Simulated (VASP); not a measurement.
# CdF2 (Fm-3m) in VASP: a series of runs, part 2 of 2

VASP 6.6.1. The steps go on from the part before.

**5. Relaxation of cell and atoms, LDA**

INCAR reads:

```
SYSTEM = CdF2
PREC = Accurate
ENCUT = 600
EDIFF = 1E-7
ISMEAR = 0
SIGMA = 0.02
LREAL = .FALSE.
LASPH = .TRUE.
NELM = 120
ALGO = Normal
ISIF = 3
LWAVE = .FALSE.
LCHARG = .FALSE.
IBRION = 2
NSW = 100
EDIFFG = -0.002
GGA_COMPAT = .FALSE.
NELMIN = 4
```

KPOINTS reads:

```
regular mesh
0
G
  8 8 8
  0 0 0
```

POSCAR reads:

```
CdF2
1.0
    0.0000000000      2.7000000000      2.7000000000
    2.7000000000      0.0000000000      2.7000000000
    2.7000000000      2.7000000000      0.0000000000
Cd F
1 2
Direct
    0.0000000000      0.0000000000      0.0000000000
    0.2500000000      0.2500000000      0.2500000000
    0.7500000000      0.7500000000      0.7500000000
```

Potentials or basis: VASP PAW LDA potentials, release 64 (Cd, F).

Launch:

```bash
$ cat potpaw_LDA.64/Cd/POTCAR potpaw_LDA.64/F/POTCAR > POTCAR
$ mpirun -np 1 vasp_std > vasp.out
```

OUTCAR:

```text
SYSTEM = CdF2
   PREC = Accurate
   ENCUT = 600
   EDIFF = 1E-7
   ISMEAR = 0
   LREAL = .FALSE.
   LASPH = .TRUE.
   NELM = 120
   ISIF = 3
   IBRION = 2
   NSW = 100
   EDIFFG = -0.002
   NELMIN = 4

 ion  position               nearest neighbor table
   1  0.000  0.000  0.000-   2 2.34   3 2.34   3 2.34   3 2.34   3 2.34   2 2.34   2 2.34   2 2.34

   2  0.250  0.250  0.250-   1 2.34   1 2.34   1 2.34   1 2.34
   3  0.750  0.750  0.750-   1 2.34   1 2.34   1 2.34   1 2.34

  LATTYP: Found a face centered cubic cell.
 ALAT       =     5.4000000000

  Lattice vectors:

 A1 = (   0.0000000000,   2.7000000000,   2.7000000000)
 A2 = (   2.7000000000,   0.0000000000,   2.7000000000)
 A3 = (   2.7000000000,   2.7000000000,   0.0000000000)

Analysis of symmetry for initial positions (statically):
=====================================================================
 Subroutine PRICEL returns:
 Original cell was already a primitive cell.

 Routine SETGRP: Setting up the symmetry group for a
 face centered cubic supercell.

 Subroutine GETGRP returns: Found 48 space group operations
 (whereof 48 operations were pure point group operations)
 out of a pool of 48 trial point group operations.

The static configuration has the point symmetry O_h .

Analysis of symmetry for dynamics (positions and initial velocities):
=====================================================================
 Subroutine PRICEL returns:
 Original cell was already a primitive cell.

 Routine SETGRP: Setting up the symmetry group for a
 face centered cubic supercell.

 Subroutine GETGRP returns: Found 48 space group operations
 (whereof 48 operations were pure point group operations)
 out of a pool of 48 trial point group operations.

The dynamic configuration has the point symmetry O_h .

 Subroutine INISYM returns: Found 48 space group operations
 (whereof 48 operations are pure point group operations),
 and found     1 'primitive' translations

----------------------------------------------------------------------------------------

                                     Primitive cell

  volume of cell :      39.3660

  direct lattice vectors                    reciprocal lattice vectors
     0.000000000  2.700000000  2.700000000    -0.185185185  0.185185185  0.185185185
     2.700000000  0.000000000  2.700000000     0.185185185 -0.185185185  0.185185185
     2.700000000  2.700000000  0.000000000     0.185185185  0.185185185 -0.185185185

  length of vectors
     3.818376618  3.818376618  3.818376618     0.320750150  0.320750150  0.320750150

  position of ions in fractional coordinates (direct lattice)
     0.000000000  0.000000000  0.000000000
     0.250000000  0.250000000  0.250000000
     0.750000000  0.750000000  0.750000000

  ion indices of the primitive-cell ions
   primitive index   ion index
                 1           1
                 2           2
                 3           3

[... 33 lines left out ...]
  0.125000  0.125000  0.000000      6.000000
[... 16 lines left out ...]
  0.500000  0.250000  0.125000     48.000000
 -0.375000  0.250000  0.125000     24.000000
 [... further k-points ...]
   k-points           NKPTS =     29   k-points in BZ     NKDIM =     29   number of bands    NBANDS=     17
   number of dos      NEDOS =    301   number of ions     NIONS =      3
   total plane-waves  NPLWV =  32768
   dimension x,y,z NGX =    32 NGY =   32 NGZ =   32
   dimension x,y,z NGXF=    64 NGYF=   64 NGZF=   64
   ions per type =               1   2
   NGX,Y,Z   is equivalent  to a cutoff of  13.93, 13.93, 13.93 a.u.
   NGXF,Y,Z  is equivalent  to a cutoff of  27.86, 27.86, 27.86 a.u.
 SYSTEM =  CdF2
   PREC   = accura    normal or accurate (medium, high low for compatibility)
   ISTART =      0    job   : 0-new  1-cont  2-samecut
   ICHARG =      2    charge: 1-file 2-atom 10-const
   ISPIN  =      1    spin polarized calculation?
   LNONCOLLINEAR =      F non collinear calculations
   LSORBIT =      F    spin-orbit coupling
   LASPH  =      T    aspherical Exc in radial PAW
   ENCUT  =  600.0 eV  44.10 Ry    6.64 a.u.   7.63  7.63  7.63*2*pi/ulx,y,z
   NELM   =    120;   NELMIN=  4; NELMDL= -5     # of ELM steps
   EDIFF  = 0.1E-06   stopping-criterion for ELM
   LREAL  =      F    real-space projection
   EDIFFG = -.2E-02   stopping-criterion for IOM
   NSW    =    100    number of steps for IOM
   IBRION =      2    ionic relax: 0-MD 1-quasi-New 2-CG
   NFREE  =      1    steps in history (QN), initial steepest desc. (CG)
   ISIF   =      3    stress and relaxation
   ISYM   =      2    0-nonsym 1-usesym 2-fastsym
   POTIM  = 0.5000    time-step for ionic-motion
   TEBEG  =    0.0;   TEEND  =   0.0 temperature during run
   PSTRESS=    0.0 pullay stress
   NELECT =      26.0000    total number of electrons
   NUPDOWN=      -1.0000    fix difference up-down
   EMIN   =  10.00;   EMAX   =-10.00  energy-range for DOS
   EFERMI =   0.00;   METHOD = LEGACY
   ISMEAR =     0;   SIGMA  =   0.02  broadening in eV -4-tet -1-fermi 0-gaus
   EFERMI_NEDOS =   21; number of points for ismear=-14 and -15
   IALGO  =     38    algorithm
   IMIX   =      4    mixing-type and parameters
     AMIX     =   0.40;   BMIX     =  1.00
     AMIX_MAG =   1.60;   BMIX_MAG =  1.00
  volume/ion in A,a.u.               =      13.12        88.55
  Fermi-wavevector in a.u.,A,eV,Ry     =   1.425691  2.694166 27.655145  2.032596
  Thomas-Fermi vector in A             =   2.546048
   LORBIT       =      0    0 simple, 1 ext, 2 COOP (PROOUT), +10 PAW based schemes
   GGA     = CA    functional components
   LHFCALC =     F    Hartree Fock is set to
   AEXX    =    0.0000 exact exchange contribution
   IVDW    =     0    specifies the selected vdW correction
   LEPSILON=     F    determine dielectric tensor
   LRPA    =     F    only Hartree local field effects (RPA)
 conjugate gradient relaxation of ions
 non-spin polarized calculation
 Gauss-broadening in eV      SIGMA  =   0.02
  energy-cutoff  :      600.00
  volume of cell :       39.37
 maximum number of plane-waves:      1363
 NGX is ok and might be reduce to    32
   NGX = 15   NGY = 15   NGZ = 15

--------------------------------------- Ionic step        1  -------------------------------------------

 number of electron      25.9999990 magnetization

 Free energy of the ion-electron system (eV)
  ---------------------------------------------------
  ext. energy  EPLUGINS =         0.00000000
  ---------------------------------------------------
  free energy    TOTEN  =       -12.71139435 eV

  energy without entropy =      -12.71139435  energy(sigma->0) =      -12.71139435

------------------------ aborting loop because EDIFF is reached ----------------------------------------

  FORCE on cell =-STRESS in cart. coord.  units (eV):
  Direction    XX          YY          ZZ          XY          YZ          ZX
  --------------------------------------------------------------------------------------
  -------------------------------------------------------------------------------------
  Total       -1.3773060     -1.3773060     -1.3773060      0.0000000      0.0000000     -0.0000000
  in kB      -56.0556935    -56.0556935    -56.0556935      0.0000000      0.0000000     -0.0000000
  external PRESSURE =     -56.0556935 kB  Pullay stress =       0.0000000 kB
[... 61 lines left out ...]
--------------------------------------- Ionic step        3  -------------------------------------------

 number of electron      26.0000002 magnetization

 Free energy of the ion-electron system (eV)
  ---------------------------------------------------
  ext. energy  EPLUGINS =         0.00000000
  ---------------------------------------------------
  free energy    TOTEN  =       -12.74654180 eV

  energy without entropy =      -12.74654180  energy(sigma->0) =      -12.74654180

 E-fermi :  -1.2218     XC(G=0): -11.3615

 val. band max:       -1.3178427884   @ k =  -0.2500   0.5000   0.2500
 cond. band min:       1.6323581186   @ k =   0.0000   0.0000   0.0000
 fundamental gap:      2.9502009070
 Fermi energy:        -1.2218096045

 k-point     1 :       0.0000    0.0000    0.0000
  band No.  band energies     occupation
      1     -22.0245      2.00000
      2     -20.7085      2.00000
      3      -7.1238      2.00000
      4      -7.1238      2.00000
      5      -7.1238      2.00000
      6      -5.6408      2.00000
[... 457 lines left out ...]
      4      -6.4617      2.00000
      5      -5.7727      2.00000
      6      -5.7084      2.00000
[... 9 lines left out ...]
     16      11.6364      0.00000
     17      12.5793      0.00000

 [... further k-points ...]

------------------------ aborting loop because EDIFF is reached ----------------------------------------

  FORCE on cell =-STRESS in cart. coord.  units (eV):
  Direction    XX          YY          ZZ          XY          YZ          ZX
  --------------------------------------------------------------------------------------
  -------------------------------------------------------------------------------------
  Total        0.0014994      0.0014994      0.0014994      0.0000000     -0.0000000      0.0000000
  in kB        0.0641392      0.0641392      0.0641392      0.0000000     -0.0000000      0.0000000
  external PRESSURE =       0.0641392 kB  Pullay stress =       0.0000000 kB
[... 18 lines left out ...]
  FREE ENERGIE OF THE ION-ELECTRON SYSTEM (eV)
  ---------------------------------------------------
  free  energy   TOTEN  =       -12.7465417967 eV

  energy  without entropy=      -12.7465417967  energy(sigma->0) =      -12.74654180

 reached required accuracy - stopping structural energy minimisation
```

It took 81 s on 1 thread of Intel Xeon 8259CL, shared host; peak memory 0.18 GiB.

What came out:

```
Free energy                           : -12.7465 eV
Relaxed volume                        : 12.48 Å³/atom
Relaxed cell                          : a = 3.756 Å, b = 3.756 Å, c = 3.756 Å, α = 60.00°, β = 60.00°, γ = 60.00°
Space group after relaxing (to 0.1 Å) : Fm-3m (No. 225)
Energy gained by relaxing             : 11.7 meV/atom
Ionic steps                           : 3
Pressure after relaxing               : 0.0 GPa
Band gap on the k mesh                : 2.95 eV (least direct gap 3.37 eV)
```

The path:
```tsv
step	energy change (eV)	largest force (eV/Å)	pressure (GPa)	volume (Å³)
1	0.0000	0.0000	-5.61	39.37
2	-0.0305	0.0000	2.33	36.81
3	-0.0351	0.0000	0.01	37.45
```

Final structure:
```
CELL_PARAMETERS angstrom
0.00000 2.65556 2.65556
2.65556 0.00000 2.65556
2.65556 2.65556 0.00000
ATOMIC_POSITIONS crystal
Cd 0.00000 0.00000 0.00000
F 0.25000 0.25000 0.25000
F 0.75000 0.75000 0.75000
```

Levels at points of the mesh, in eV from the valence-band top:
| k point | band 10 | band 11 | band 12 | band 13 | band 14 | band 15 | band 16 | band 17 |
| --- | --- | --- | --- | --- | --- | --- | --- | --- |
| (0.00, 0.00, 0.00) | -1.13 | -0.42 | -0.42 | -0.42 | 2.95 | 12.50 | 12.50 | 12.50 |
| (0.50, 0.00, 0.00) | -2.07 | -2.07 | -0.35 | -0.35 | 7.27 | 8.93 | 14.51 | 14.51 |
| (0.50, 0.50, 0.00) | -3.16 | -0.61 | -0.10 | -0.10 | 8.10 | 9.58 | 11.53 | 14.32 |

**6. The runs side by side**

```tsv
task	cell	k mesh	smearing	gap on the mesh (eV)	pressure (GPa)
single point	a = 3.818 Å, angles 60.0°, 3 atoms	6 × 6 × 6	gaussian 0.1 eV	2.79	-5.6
single point	a = 3.746 Å, angles 60.0°, 3 atoms	8 × 8 × 8	gaussian 0.02 eV	2.98	1.0
relaxation of cell and atoms	relaxed from a = 3.818 Å, angles 60.0°, 3 atoms	8 × 8 × 8	gaussian 0.02 eV	2.95	0.0
```

Alike in all rows: level LDA; potentials or basis VASP PAW LDA potentials, release 64 (Cd, F); no spin polarisation; cutoff (eV) 600.

Caveats: the cell stands under tension (at least some runs).

Absolute energies hang on the potentials; compare differences alone.
